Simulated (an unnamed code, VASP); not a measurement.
# MgSe in VASP and in the unnamed code

Contents of INCAR:

```
  PREC = Accurate
  ENCUT = 600
  EDIFF = 1E-6
  ISMEAR = -1
  SIGMA = 0.05
  LREAL = F
  LASPH = T
  NELM = 120
  ALGO = Normal
  ISIF = 2
  LWAVE = F
  LCHARG = F
  GGA = PS
  NBANDS = 11
  GGA_COMPAT = F
```

KPOINTS

```
regular mesh
0
Gamma
  8 8 8
```

Contents of POSCAR:

```
MgSe
1.0
    0.0000000000      2.6886644034      2.6886644034
    2.6886644034      0.0000000000      2.6886644034
    2.6886644034      2.6886644034      0.0000000000
Se Mg
1 1
Direct
    0.5000000000      0.5000000000      0.5000000000
    0.0000000000      0.0000000000      0.0000000000
```

input.yaml

```yaml
crystal:
  lattice:
    - [0.0, 2.6886644034, 2.6886644034]
    - [2.6886644034, 0.0, 2.6886644034]
    - [2.6886644034, 2.6886644034, 0.0]
  atoms:
    - { symbol: Se, position: [0.5, 0.5, 0.5] }
    - { symbol: Mg, position: [0.0, 0.0, 0.0] }
hamiltonian:
  xc: pbesol
  pseudopotentials: { kind: paw }
kpoints:
  mp_grid: { grid: [8, 8, 8] }
scf:
  occupations: { method: fermi_dirac, width: 0.05 }
output:
  forces: true
  stress: true
  eigenvalues: true
```

Alike in both runs: task single point; functional PBEsol; k mesh 8 × 8 × 8; occupations fermi-dirac, width 0.05 eV; no spin polarisation.

|  | VASP | unnamed code |
| --- | --- | --- |
| version | VASP 6.6.1 | unnamed code |
| potentials or method | VASP PAW PBE potentials, release 64 (Se, Mg) | unnamed-code PAW |
| plane-wave cutoff (eV) | 600 | 420 |
| valence electrons in the cell | 8 | 26 |

|  | VASP | unnamed code | unnamed code less VASP |
| --- | --- | --- | --- |
| gap on the k mesh at the Fermi level (eV) | 1.83 | 1.84 | +0.012 |
| least direct gap on the mesh (eV) | 2.78 | 2.78 | -0.003 |
| pressure (GPa) | 2.8 | 2.8 | +0.03 |

VASP's potentials were made for PBE, not for PBEsol. VASP's potentials hold 8 valence electrons a cell and the unnamed code's 26, so a difference there can come from the potentials and not from the codes.

How long it took:

|  | VASP | unnamed code |
| --- | --- | --- |
| wall time | not given | 0.3 s |
| run on | 1 core | 2 threads |
| processor | Intel Xeon 8259CL | AMD EPYC 9R45 (Zen 5) |
| launch command | `mpirun -np 1 vasp_std > vasp.out` | `dft run input.yaml --threads 2 --pin off --max-ram 5632MiB --backend cpu --events-out ev --progress --plain --runs-dir out` |

Each run was timed once on a host shared with other jobs, which can slow it. A time includes anything else that the run computed. The unnamed code was a development build.
